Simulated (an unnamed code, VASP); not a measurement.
# Two plane-wave programs on ZnCu

File INCAR:

```
  ALGO = Fast
  EDIFF = 1E-6
  ENCUT = 520
  GGA = PS
  ISIF = 2
  ISMEAR = 0
  LASPH = True
  LCHARG = False
  LREAL = False
  LWAVE = False
  NBANDS = 18
  NELM = 80
  PREC = Accurate
  SIGMA = 0.15
```

Contents of KPOINTS:

```
k-points
0
Gamma
  16 16 16
```

POSCAR

```
ZnCu
1.0
    2.4715719748      0.0000000000      0.0000000000
    0.0000000000      3.3438914954      0.0000000000
    0.0000000000      0.0000000000      2.9077317351
Zn Cu
1 1
Direct
    0.5000000000      0.5000000000      0.5000000000
    0.0000000000      0.0000000000      0.0000000000
```

Input for the unnamed code:

```yaml
crystal:
  lattice:
    - [2.4715719748, 0.0, 0.0]
    - [0.0, 3.3438914954, 0.0]
    - [0.0, 0.0, 2.9077317351]
  atoms:
    - { symbol: Zn, position: [0.5, 0.5, 0.5] }
    - { symbol: Cu, position: [0.0, 0.0, 0.0] }
basis:
  ecutwfc: 520.0
kpoints:
  mp_grid: { grid: [16, 16, 16] }
hamiltonian:
  xc: pbesol
  pseudopotentials: { kind: paw }
scf:
  occupations: { method: gaussian, width: 0.15 }
output:
  forces: true
  stress: true
  eigenvalues: true
```

Change from the starting cell: normal strain along x -0.1500, normal strain along y +0.1500.

Alike in both runs: task single point; functional PBEsol; k mesh 16 × 16 × 16; occupations gaussian, width 0.15 eV; no spin polarisation.

|  | VASP | unnamed code |
| --- | --- | --- |
| version | VASP 6.6.1 | unnamed code |
| potentials or method | VASP PAW PBE potentials, release 64 (Zn, Cu) | scalar-relativistic, plane waves, PAW |
| plane-wave cutoff (eV) | 520 | 520 |
| valence electrons in the cell | 23 | 31 |

The unnamed code gave:

```
gap on the k mesh at the Fermi level (eV)                     : none
pressure (GPa)                                                : 5.6
traceless stress, the component that is largest in VASP (GPa) : 12.03
```

Problem. Estimate VASP's values.

Solution. gap on the k mesh at the Fermi level (eV): none; pressure (GPa): 6.5; traceless stress, the component that is largest in VASP (GPa): 12.15.

VASP's potentials were made for PBE, not for PBEsol. A gap of «none» marks a metal or a gap that the smearing closes. VASP's potentials hold 23 valence electrons a cell and the unnamed code's 31, so a difference there can come from the potentials and not from the codes.

How long it took:

- unnamed code: 44 s of wall time on 1 thread of an Arm Neoverse N1, started by `dft run input.yaml --threads 1 --pin off --max-ram 2048MiB --backend cpu --events-out ev --progress --plain --runs-dir out`.

Each time is that of a single run on a shared host, so it is rough. A time includes anything else that the run computed. The unnamed code was a development build. These times show the scale of the cost.
